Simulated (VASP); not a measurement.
# Bi2TeO4 (I4/mmm) in VASP: a series of runs, part 3 of 3

VASP 6.6.1. The steps go on from the part before.

## 4. Single point, PBE

This run uses another cell than the first one, of 16.25 Å³/atom.

INCAR reads:

```
PREC = Accurate ; ENCUT = 520
EDIFF = 1E-6 ; ISMEAR = 0
SIGMA = 0.2 ; LREAL = False
LASPH = True ; NELM = 100
ALGO = Normal ; ISIF = 2
LWAVE = False ; LCHARG = False
GGA = PE ; NBANDS = 39
```

KPOINTS reads:

```
regular mesh
0
Gamma
  6 6 6
```

POSCAR reads:

```
Bi2TeO4
1.0
    0.0000000000     -4.2609341660      0.0000000000
    4.2609341660      0.0000000000      0.0000000000
   -2.1304670830      2.1304670830      6.2671751581
Bi Te O
2 1 4
Direct
    0.6624033751      0.6624033751      0.3248067502
    0.3375966249      0.3375966249      0.6751932498
    1.0000000000      0.0000000000      1.0000000000
    0.5000000000      0.0000000000      0.0000000000
    0.0000000000      0.5000000000      0.0000000000
    0.2500000000      0.7500000000      0.5000000000
    0.7500000000      0.2500000000      0.5000000000
```

Potentials or basis: VASP PAW PBE potentials, release 64 (Bi_d, Te, O).

Started as:

```
> cat potpaw_PBE.64/Bi_d/POTCAR potpaw_PBE.64/Te/POTCAR potpaw_PBE.64/O/POTCAR > POTCAR
> mpirun -np 1 vasp_std > vasp.out
```

OUTCAR:

```text
PREC = Accurate
   ENCUT = 520
   EDIFF = 1E-6
   ISMEAR = 0
   LREAL = False
   LASPH = True
   NELM = 100
   ISIF = 2
   GGA = PE

 ion  position               nearest neighbor table
   1  0.662  0.662  0.325-   6 2.40   7 2.40   6 2.40   7 2.40   3 3.64   3 3.64   3 3.64   3 3.64
                             2 3.73   2 3.73   2 3.73   2 3.73
   2  0.338  0.338  0.675-   6 2.40   7 2.40   6 2.40   7 2.40   3 3.64   3 3.64   3 3.64   3 3.64
                             1 3.73   1 3.73   1 3.73   1 3.73
   3  0.000  0.000  0.000-   4 2.13   5 2.13   5 2.13   4 2.13   2 3.64   1 3.64   1 3.64   2 3.64
                             1 3.64   2 3.64   1 3.64   2 3.64
   4  0.500  0.000  0.000-   3 2.13   3 2.13
   5  0.000  0.500  0.000-   3 2.13   3 2.13
   6  0.250  0.750  0.500-   2 2.40   1 2.40   2 2.40   1 2.40
   7  0.750  0.250  0.500-   2 2.40   1 2.40   2 2.40   1 2.40

  LATTYP: Found a body centered tetragonal cell.
 ALAT       =     4.2609341660
 C/A-ratio  =     2.9416906781

  Lattice vectors:

 A1 = (  -2.1304670830,  -2.1304670830,  -6.2671751581)
 A2 = (   2.1304670830,   2.1304670830,  -6.2671751581)
 A3 = (   2.1304670830,  -2.1304670830,   6.2671751581)

Analysis of symmetry for initial positions (statically):
=====================================================================
 Subroutine PRICEL returns:
 Original cell was already a primitive cell.

 Routine SETGRP: Setting up the symmetry group for a
 body centered tetragonal supercell.

 Subroutine GETGRP returns: Found 16 space group operations
 (whereof 16 operations were pure point group operations)
 out of a pool of 16 trial point group operations.

The static configuration has the point symmetry D_4h.

Analysis of symmetry for dynamics (positions and initial velocities):
=====================================================================
 Subroutine PRICEL returns:
 Original cell was already a primitive cell.

 Routine SETGRP: Setting up the symmetry group for a
 body centered tetragonal supercell.

 Subroutine GETGRP returns: Found 16 space group operations
 (whereof 16 operations were pure point group operations)
[... 137 lines left out ...]
   GGA     = PE    functional components
   LHFCALC =     F    Hartree Fock is set to
   AEXX    =    0.0000 exact exchange contribution
   IVDW    =     0    specifies the selected vdW correction
   LEPSILON=     F    determine dielectric tensor
   LRPA    =     F    only Hartree local field effects (RPA)
 non-spin polarized calculation
 Gauss-broadening in eV      SIGMA  =   0.20
  energy-cutoff  :      520.00
  volume of cell :      113.78
 maximum number of plane-waves:      3088
   NGX = 15   NGY = 15   NGZ = 25

 number of electron      59.9999996 magnetization

 Free energy of the ion-electron system (eV)
  ---------------------------------------------------
  ext. energy  EPLUGINS =         0.00000000
  ---------------------------------------------------
  free energy    TOTEN  =       -36.92157549 eV

  energy without entropy =      -36.90970060  energy(sigma->0) =      -36.91563805

 E-fermi :   7.9680     XC(G=0): -10.7089

 val. band max:        7.9476239582   @ k =   0.5000   0.5000   0.0000
 cond. band min:       8.2126277978   @ k =   0.1667   0.0000   0.3333
 fundamental gap:      0.2650038396
 Fermi energy:         7.9680334189

 k-point     1 :       0.0000    0.0000    0.0000
  band No.  band energies     occupation
      1     -16.2727      2.00000
      2     -16.1693      2.00000
      3     -16.1693      2.00000
      4     -16.1674      2.00000
      5     -16.1610      2.00000
      6     -16.1333      2.00000
[... 997 lines left out ...]
     38      12.0593      0.00000
     39      14.2914      0.00000

 [... further k-points ...]

------------------------ aborting loop because EDIFF is reached ----------------------------------------

  FORCE on cell =-STRESS in cart. coord.  units (eV):
  Direction    XX          YY          ZZ          XY          YZ          ZX
  --------------------------------------------------------------------------------------
  -------------------------------------------------------------------------------------
  Total       -0.1048497     -0.1048497      0.0139401      0.0000000     -0.0000000     -0.0000000
  in kB       -1.4763736     -1.4763736      0.1962881      0.0000000     -0.0000000     -0.0000000
  external PRESSURE =      -0.9188197 kB  Pullay stress =       0.0000000 kB

 VOLUME and BASIS-vectors are now :
 -----------------------------------------------------------------------------
  energy-cutoff  :      520.00
  volume of cell :      113.78
      direct lattice vectors                 reciprocal lattice vectors
     0.000000000 -4.260934166  0.000000000     0.000000000 -0.234690319  0.079780760
     4.260934166  0.000000000  0.000000000     0.234690319  0.000000000  0.079780760
    -2.130467083  2.130467083  6.267175158     0.000000000  0.000000000  0.159561521

 POSITION                                       TOTAL-FORCE (eV/Angst)
 -----------------------------------------------------------------------------------
      2.13047     -2.13047      2.03562         0.000000     -0.000000     -0.051769
      0.00000      0.00000      4.23155        -0.000000      0.000000      0.051769
      0.00000      0.00000      0.00000        -0.000000     -0.000000      0.000000
      0.00000     -2.13047      0.00000        -0.000000     -0.000000      0.000000
      2.13047      0.00000      0.00000        -0.000000     -0.000000      0.000000
      2.13047      0.00000      3.13359         0.000000      0.000000      0.000000
      0.00000     -2.13047      3.13359         0.000000      0.000000      0.000000
 -----------------------------------------------------------------------------------
    total drift:                                0.000000     -0.000000     -0.000000

  FREE ENERGIE OF THE ION-ELECTRON SYSTEM (eV)
  ---------------------------------------------------
  free  energy   TOTEN  =       -36.9215754887 eV

  energy  without entropy=      -36.9097006047  energy(sigma->0) =      -36.91563805
```

OSZICAR:

```text
N       E                     dE             d eps       ncg     rms          rms(c)
DAV:   1     0.715684574819E+03    0.71568E+03   -0.29674E+04  2340   0.176E+03
DAV:   2     0.627066489273E+02   -0.65298E+03   -0.62468E+03  2487   0.502E+02
[... 12 lines left out ...]
DAV:  15    -0.369215634831E+02    0.36989E-03   -0.41224E-03  2595   0.338E-01    0.106E-01
DAV:  16    -0.369216102346E+02   -0.46751E-04   -0.20112E-04  2831   0.846E-02    0.821E-02
DAV:  17    -0.369215822420E+02    0.27993E-04   -0.35635E-05  2461   0.328E-02    0.301E-02
DAV:  18    -0.369215746051E+02    0.76368E-05   -0.27396E-05  2555   0.270E-02    0.788E-03
DAV:  19    -0.369215756060E+02   -0.10008E-05   -0.20274E-06  1874   0.876E-03    0.164E-02
DAV:  20    -0.369215754887E+02    0.11725E-06   -0.15552E-07  1254   0.285E-03
   1 F= -.36921575E+02 E0= -.36915638E+02  d E =-.118749E-01
```

stdout:

```text
POSCAR found type information on POSCAR BiTeO
 POSCAR found :  3 types and       7 ions
 scaLAPACK will be used
 LDA part: xc-table for (Slater+PW92), standard interpolation
 POSCAR, INCAR and KPOINTS ok, starting setup
 FFT: planning ... GRIDC
 FFT: planning ... GRID_SOFT
 FFT: planning ... GRID
 WAVECAR not read
 entering main loop
```

Run time: 81 s. Hardware: 1 thread of Intel Xeon 6975P-C (Granite Rapids), shared host; peak memory 0.28 GiB.

What came out:

```yaml
Free_energy: -36.9216 eV
Pressure: -0.1 GPa
Largest_force: 0.052 eV/Å
Band_gap_on_the_k_mesh: zero (bands 30 and 31 overlap by 0.03 eV)
```

Forces in eV/Å, atoms in the order of the input:
```
Bi   0.000  0.000 -0.052
Bi   0.000  0.000  0.052
Te   0.000  0.000  0.000
O    0.000  0.000  0.000
O    0.000  0.000  0.000
O    0.000  0.000  0.000
O    0.000  0.000  0.000
```

Stress tensor (GPa, compression positive):
```
-0.15  0.00  0.00
 0.00 -0.15  0.00
 0.00  0.00  0.02
```

Caveat: spin-orbit coupling is left out, which moves the levels of the heavy elements.

## 5. Single point, PBE

This run uses another cell than the first one, of 17.45 Å³/atom.

INCAR reads:

```
  ALGO = Normal
  EDIFF = 1E-7
  ENCUT = 520
  GGA = PE
  ISIF = 2
  ISMEAR = 0
  LASPH = True
  LCHARG = True
  LELF = True
  LREAL = False
  LVHAR = True
  LWAVE = False
  NBANDS = 39
  NELM = 80
  PREC = Accurate
  SIGMA = 0.2
```

KPOINTS reads:

```
k-points
0
Gamma
  6 6 6
```

POSCAR reads:

```
Bi2TeO4
1.0
    0.0000000000     -3.6907959411      0.0000000000
    3.6907959411      0.0000000000      0.0000000000
   -1.8453979705      1.8453979705      8.9677901000
Bi Te O
2 1 4
Direct
    0.6749140017      0.6749140017      0.3498280034
    0.3250859983      0.3250859983      0.6501719966
    0.0000000000      0.0000000000      0.0000000000
    0.8848414013      0.8848414013      0.7696828027
    0.1151585987      0.1151585987      0.2303171973
    0.7500000000      0.2500000000      0.5000000000
    0.2500000000      0.7500000000      0.5000000000
```

Started as:

```
> cat potpaw_PBE.64/Bi_d/POTCAR potpaw_PBE.64/Te/POTCAR potpaw_PBE.64/O/POTCAR > POTCAR
> mpirun -np 1 vasp_std > vasp.out
```

Wall time 78 s (1 thread of Intel Xeon 6975P-C (Granite Rapids), shared host); peak memory 0.29 GiB.

The run converged. Its results:

```
Free energy            : -37.3917 eV
Pressure               : 0.0 GPa
Largest force          : 0.069 eV/Å
Band gap on the k mesh : zero (bands 30 and 31 overlap by 2.05 eV)
```

Forces in eV/Å, atoms in the order of the input:
```
Bi   0.000  0.000 -0.042
Bi   0.000  0.000  0.042
Te   0.000  0.000  0.000
O    0.000  0.000  0.069
O    0.000  0.000 -0.069
O    0.000  0.000  0.000
O    0.000  0.000  0.000
```

Levels at points of the mesh, in eV from the Fermi level:
| k point | band 28 | band 29 | band 30 | band 31 | band 32 | band 33 |
| --- | --- | --- | --- | --- | --- | --- |
| (0.00, 0.00, 0.00) | -1.85 | -1.13 | 1.14 | 1.14 | 1.97 | 1.98 |
| (0.50, 0.00, 0.00) | -1.04 | -0.88 | -0.44 | 1.75 | 2.69 | 3.43 |
| (0.50, 0.50, 0.00) | -1.19 | -1.19 | -0.82 | -0.73 | 3.15 | 3.56 |
| (0.00, 0.00, 0.50) | -1.81 | -1.32 | 1.23 | 1.23 | 1.98 | 2.65 |

Caveat: spin-orbit coupling is left out, which moves the levels of the heavy elements.

## 6. The runs side by side

```tsv
cell	k mesh	smearing	gap on the mesh (eV)	pressure (GPa)	largest force (eV/Å)
a = 7.016 Å, angles 144.8, 144.8, 50.7°, 7 atoms, atomic positions A	4 × 4 × 4	gaussian 0.15 eV	none	-0.2	0.07
a = 9.310 Å, angles 157.1, 157.1, 32.6°, 7 atoms, atomic positions B	4 × 4 × 4	gaussian 0.15 eV	none	0.1	0.06
a = 4.261, b = 4.261, c = 6.954 Å, angles 107.8, 107.8, 90.0°, 7 atoms, atomic positions C	6 × 6 × 6	gaussian 0.2 eV	none	-0.1	0.05
a = 3.691, b = 3.691, c = 9.340 Å, angles 101.4, 101.4, 90.0°, 7 atoms, atomic positions D	6 × 6 × 6	gaussian 0.2 eV	none	0.0	0.07
```

Alike in all rows: task single point; level PBE; potentials or basis VASP PAW PBE potentials, release 64 (Bi_d, Te, O); no spin polarisation; cutoff (eV) 520.

Caveats: some runs use coarse meshes; spin-orbit coupling is left out, which moves the levels of the heavy elements.

Absolute energies hang on the potentials; compare differences alone.

The gap in the log of VASP goes by the Fermi energy; the results here count the filled bands.